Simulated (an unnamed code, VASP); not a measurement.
Co: VASP beside the unnamed code

INCAR

```
SYSTEM = Co
ALGO = Normal ; EDIFF = 1E-6
ENCUT = 600 ; GGA_COMPAT = .False.
ISIF = 2 ; ISMEAR = 0
LASPH = .True. ; LCHARG = .True.
LELF = .True. ; LREAL = .False.
LVHAR = .True. ; LWAVE = .False.
NBANDS = 16 ; NELM = 120
PREC = Accurate ; SIGMA = 0.05
```

Contents of KPOINTS:

```
k-points
0
Gamma
  20 20 12
  0 0 0
```

The input POSCAR:

```
Co
1.0
    2.4294142863      0.0000000000      0.0000000000
   -1.2147071432      2.1039344882      0.0000000000
    0.0000000000      0.0000000000      3.9179372431
Co
2
Direct
    0.3333333333      0.6666666667      0.7500000000
    0.6666666667      0.3333333333      0.2500000000
```

Input for the unnamed code:

```yaml
crystal:
  lattice:
    - [2.4294142863, 0.0, 0.0]
    - [-1.2147071432, 2.1039344882, 0.0]
    - [0.0, 0.0, 3.9179372431]
  atoms:
    - { symbol: Co, position: [0.3333333333, 0.6666666667, 0.75] }
    - { symbol: Co, position: [0.6666666667, 0.3333333333, 0.25] }
basis:
  ecutwfc: 600
  ecutrho_ratio: 5
kpoints:
  mp_grid: { grid: [20, 20, 12] }
hamiltonian:
  xc: lda
scf:
  occupations: { method: gaussian, width: 0.05 }
output:
  forces: true
  stress: true
  eigenvalues: true
```

Alike in both runs: task single point; functional LDA; k mesh 20 × 20 × 12; occupations gaussian, width 0.05 eV; no spin polarisation.

```csv
,VASP,unnamed code
version,VASP 6.6.1,unnamed code
potentials or method,"VASP PAW LDA potentials, release 64 (Co)","scalar-relativistic, plane waves, PAW"
plane-wave cutoff (eV),600,600
valence electrons in the cell,18,34
```

The unnamed code gave:

- pressure (GPa): -11.8
- traceless stress, the component that is largest in VASP (GPa): -0.12

Problem. Estimate VASP's values.

Solution. Pressure (GPa): -12.6; traceless stress, the component that is largest in VASP (GPa): -0.18.

LDA's correlation is that of Perdew and Zunger in VASP and of Perdew and Wang (1992) in the unnamed code. VASP's potentials hold 18 valence electrons a cell and the unnamed code's 34, so a difference there can come from the potentials and not from the codes.
